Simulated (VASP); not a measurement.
Input of a VASP 6.6.1 run:

The input INCAR:

```
SYSTEM = Si8NO16
  ALGO = Normal
  EDIFF = 1E-6
  ENCUT = 520
  GGA = CA
  GGA_COMPAT = .False.
  ISIF = 2
  ISMEAR = -1
  LASPH = .True.
  LCHARG = .False.
  LREAL = .False.
  LWAVE = .False.
  NBANDS = 84
  NELECT = 134.0
  NELM = 120
  PREC = Accurate
  SIGMA = 0.01
```

KPOINTS

```
Automatic mesh
0
Gamma
  1 1 1
  0.25 0.25 0.25
```

File POSCAR:

```
Si8NO16
1.0
    0.0000000000      5.0813926900      7.0944098900
    5.0813926900      0.0000000000      7.0944098900
    5.0813926900      5.0813926900      0.0000000000
Si O N
8 16 1
Direct
    0.2468802000      0.2791258300      0.4513271900
    0.7474653700      0.7907536000      0.9349202500
    0.0854905200      0.6830331900      0.0890537000
    0.5827274700      0.1931222000      0.6083869400
    0.4225743000      0.8592672100      0.3578317000
    0.9203633900      0.3647171200      0.8684508000
    0.0052544700      0.0177657900      0.2742053500
    0.5057708100      0.5279321200      0.7746881500
    0.1174637500      0.2467983600      0.6873040900
    0.5986394800      0.7656817200      0.1553553400
    0.4992763600      0.3675942500      0.7240650700
    0.9991453500      0.8680242500      0.2087750100
    0.4198903400      0.2940061900      0.4660050800
    0.8930455200      0.8346919100      0.9552093700
    0.2165781000      0.8910578700      0.3592837000
    0.7165577700      0.3968333700      0.8609568300
   -0.0135225400      0.2135641800      0.0892299800
    0.5193476500      0.6873190500      0.5598291400
    0.3750837500      0.0712347800      0.3610414000
    0.8693534300      0.5890127100      0.8363122200
    0.3023894800      0.6633982300      0.9400760700
    0.8118238400      0.1200297900      0.4663926300
    0.1617471700      0.4440875300      0.0782170800
    0.5940388400      0.9941247900      0.7775950900
    0.0764554800     -0.5049772000      1.2995805900
```

Potentials or basis: VASP PAW LDA potentials, release 64 (Si, O, N).

Launch:

```sh
$ cat potpaw_LDA.64/Si/POTCAR potpaw_LDA.64/O/POTCAR potpaw_LDA.64/N/POTCAR > POTCAR
$ mpirun -np 1 vasp_std > vasp.out
```

Estimate the largest force.

0.493 eV/Å.

Forces in eV/Å, atoms in the order of the input:
```
Si  -0.035  0.091 -0.014
Si  -0.010 -0.049 -0.039
Si   0.082 -0.073  0.106
Si   0.039 -0.012  0.000
Si  -0.049  0.046  0.003
Si  -0.026  0.051  0.006
Si   0.068  0.044  0.017
Si  -0.014  0.024  0.011
O    0.172 -0.198  0.218
O    0.174 -0.076  0.234
O   -0.110  0.045  0.179
O   -0.135  0.063  0.180
O    0.017  0.220 -0.323
O   -0.133  0.231 -0.359
O    0.024 -0.155  0.237
O    0.038 -0.155  0.240
O   -0.140 -0.134 -0.205
O    0.040 -0.173 -0.251
O    0.167 -0.027 -0.200
O    0.185  0.117 -0.228
O   -0.223 -0.050 -0.311
O   -0.137 -0.149 -0.179
O    0.468  0.063  0.114
O   -0.030  0.219  0.329
N   -0.432  0.037  0.235
```

Caveat: the cell carries a net charge on a neutralising background, which shifts energy and pressure.

Cost: the LDA single point behind this (25 atoms in its input) took 4.2 min (wall time) on one MPI rank of Intel Xeon (Emerald Rapids). The host was shared, so the time is rough.
